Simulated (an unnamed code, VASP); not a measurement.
## Two plane-wave programs on MnS

```
Mn S
1.0
     0.00000    2.60450    2.60450
     2.60450    0.00000    2.60450
     2.60450    2.60450    0.00000
Mn S
1 1
Direct
  0.00000 0.00000 0.00000
  0.50000 0.50000 0.50000
```

Alike in both runs: task single point; functional PBE exchange alone; k mesh 9 × 9 × 9; occupations fermi-dirac, width 0.05 eV; collinear spin.

|  | VASP | unnamed code |
| --- | --- | --- |
| version | VASP 6.6.1 | unnamed code |
| potentials or method | VASP PAW PBE potentials, release 64 (Mn_pv, S) | unnamed-code PAW |
| plane-wave cutoff (eV) | 520 | 420 |
| valence electrons in the cell | 19 | 21 |

|  | VASP | unnamed code | unnamed code less VASP |
| --- | --- | --- | --- |
| gap on the k mesh at the Fermi level (eV) | none | none | - |
| pressure (GPa) | 12.7 | 12.9 | +0.13 |
| net moment per atom (μB) | 2.43 | 2.43 | 0.000 |
| size of the moment on the site where the two differ most (μB) | 4.39 | 4.33 | -0.053 |

VASP's potentials were made for PBE, not for PBE exchange alone. Site moments also hang on the region over which each program counts them. A gap of «none» marks a metal or a gap that the smearing closes. VASP's potentials hold 19 valence electrons a cell and the unnamed code's 21, so a difference there can come from the potentials and not from the codes.

How long it took:

- unnamed code: 2.1 s of wall time on 2 threads of an Arm Neoverse V1, started by `dft run input.yaml --threads 2 --pin off --max-ram 5120MiB --backend cpu --events-out ev --progress --plain --runs-dir out`.

Each time is that of a single run on a shared host, so it is rough. A run may also have computed things that aren't shown. The unnamed code was a development build. These times show the scale of the cost.
